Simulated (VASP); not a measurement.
Wanted: the native input for a VASP 6.6.1 run.

| Property | Result |
| --- | --- |
| Task | single point |
| Functional | PBE |
| Potentials or basis | VASP PAW PBE potentials, release 64 (Ag, O) |
| Cutoff | 600 eV |
| k mesh | 6 × 6 × 6 |
| Occupations | fermi-dirac, width 0.05 eV |
| Spin | no spin polarisation |
| Dipole correction | no |
| Further INCAR settings | ALGO = Normal; EDIFF = 1e-06; NBANDS = 37 |

The structure of Ag2O lies in POSCAR:

```
Ag2O
1.0
    4.7492459437      0.0000000000      0.0000000000
    0.0000000000      4.7492459437      0.0000000000
    0.0000000000      0.0000000000      4.7492459437
Ag O
4 2
Direct
    0.7500000000      0.2500000000      0.7500000000
    0.7500000000      0.7500000000      0.2500000000
    0.2500000000      0.7500000000      0.7500000000
    0.2500000000      0.2500000000      0.2500000000
    0.5000000000      0.5000000000      0.5000000000
    0.0000000000      0.0000000000      0.0000000000
```

These files were run (other wordings do the same):

INCAR

```
PREC     = Accurate       # precision mode
ENCUT    = 600            # plane-wave cutoff, eV
EDIFF    = 1E-6           # SCF threshold, eV
ISMEAR   = -1             # smearing method
SIGMA    = 0.05           # smearing width, eV
LREAL    = False          # projectors in reciprocal space
LASPH    = True           # aspherical terms in the spheres
NELM     = 120            # most SCF steps
ALGO     = Normal         # electronic algorithm
ISIF     = 2              # what is computed and relaxed
LWAVE    = False          # write WAVECAR
LCHARG   = True           # write CHGCAR
GGA      = PE             # functional
LELF     = True           # ELF
LVHAR    = True         
NBANDS   = 37             # bands
GGA_COMPAT= False
```

KPOINTS

```
Automatic mesh
0
Gamma
  6 6 6
```

Potentials or basis: VASP PAW PBE potentials, release 64 (Ag, O).

Command:

```console
$ cat potpaw_PBE.64/Ag/POTCAR potpaw_PBE.64/O/POTCAR > POTCAR
$ mpirun -np 1 vasp_std > vasp.out
```

It gave:

```
Pressure : 2.9 GPa
```

Run time: 2.6 min on 1 thread of Intel Xeon 8259CL, with other jobs on the host, peak memory 0.28 GiB.
